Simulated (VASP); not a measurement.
CuHg7Te8:

```
CELL_PARAMETERS angstrom
0.00000 6.45300 6.45300
6.45300 0.00000 6.45300
6.45300 6.45300 0.00000
ATOMIC_POSITIONS crystal
Cu 0.00000 0.00000 0.00000
Hg 0.00000 0.00000 0.50000
Hg 0.00000 0.50000 0.00000
Hg 0.00000 0.50000 0.50000
Hg 0.50000 0.00000 0.00000
Hg 0.50000 0.00000 0.50000
Hg 0.50000 0.50000 0.00000
Hg 0.50000 0.50000 0.50000
Te 0.12500 0.12500 0.12500
Te 0.12500 0.12500 0.62500
Te 0.12500 0.62500 0.12500
Te 0.12500 0.62500 0.62500
Te 0.62500 0.12500 0.12500
Te 0.62500 0.12500 0.62500
Te 0.62500 0.62500 0.12500
Te 0.62500 0.62500 0.62500
```

| Item | Value |
| --- | --- |
| Program | VASP 6.6.1 |
| Task | relaxation of the atoms |
| Functional | PBEsol |
| Potentials or basis | VASP PAW PBE potentials, release 64 (Cu, Hg, Te) |
| Cutoff | 520 eV |
| k mesh | 3 × 3 × 3 |
| Occupations | gaussian, width 0.05 eV |
| Spin | collinear spin |
| Starting moments | [1.0, 0.0, 0.0, 0.0, 0.0, 0.0, 0.0, 0.0, 0.0, 0.0, 0.0, 0.0, 0.0, 0.0, 0.0, 0.0] μB |
| Hubbard terms | Cu d U = 5.0 eV |

At the start: pressure -0.2 GPa; volume 33.59 Å³/atom.

Where does the relaxation end?

Over 7 steps the energy falls by 31.1 meV/atom at a fixed cell; space group F-43m (No. 216, to 0.1 Å) before and after; moment 0.00 μB per cell.

Step by step:
```csv
step,energy change (eV),largest force (eV/Å),pressure (GPa)
1,0.0000,1.0142,-0.16
2,-0.1895,0.7968,-0.36
3,-0.4603,0.2337,-0.77
4,-0.4818,0.1447,-0.80
5,-0.4957,0.0795,-0.85
6,-0.4957,0.0772,-0.84
7,-0.4973,0.0206,-0.85
```

Final structure:
```xyz
16
Lattice="0.0000 6.4530 6.4530 6.4530 0.0000 6.4530 6.4530 6.4530 0.0000" Properties=species:S:1:pos:R:3 pbc="T T T"
Cu    0.0000    6.4530    6.4530
Hg    3.2265    3.2265    0.0917
Hg    3.2265    0.0917    3.2265
Hg    6.3613    3.2265    3.2265
Hg    0.0917    3.2265    3.2265
Hg    3.2265    6.3613    3.2265
Hg    3.2265    3.2265    6.3613
Hg    6.4530    6.4530    6.4530
Te    1.4999    1.4999    1.4999
Te    4.9531    4.9531    1.4999
Te    4.9531    1.4999    4.9531
Te    8.0749    4.8311    4.8311
Te    1.4999    4.9531    4.9531
Te    4.8311    8.0749    4.8311
Te    4.8311    4.8311    8.0749
Te    8.0749    8.0749    8.0749
```

Caveat: the PAW data sets were made with another functional, which shifts forces and pressure a little; the U is typed as a test and isn't derived for this compound.

Timing: the PBEsol+U relaxation behind this (16 atoms in its input) took 5.5 min of wall time on one NVIDIA H100 GPU, with one MPI rank of Intel Xeon 8481C. Command: `mpirun -np 1 vasp_std > vasp.out`. The host was shared, so the time is rough.
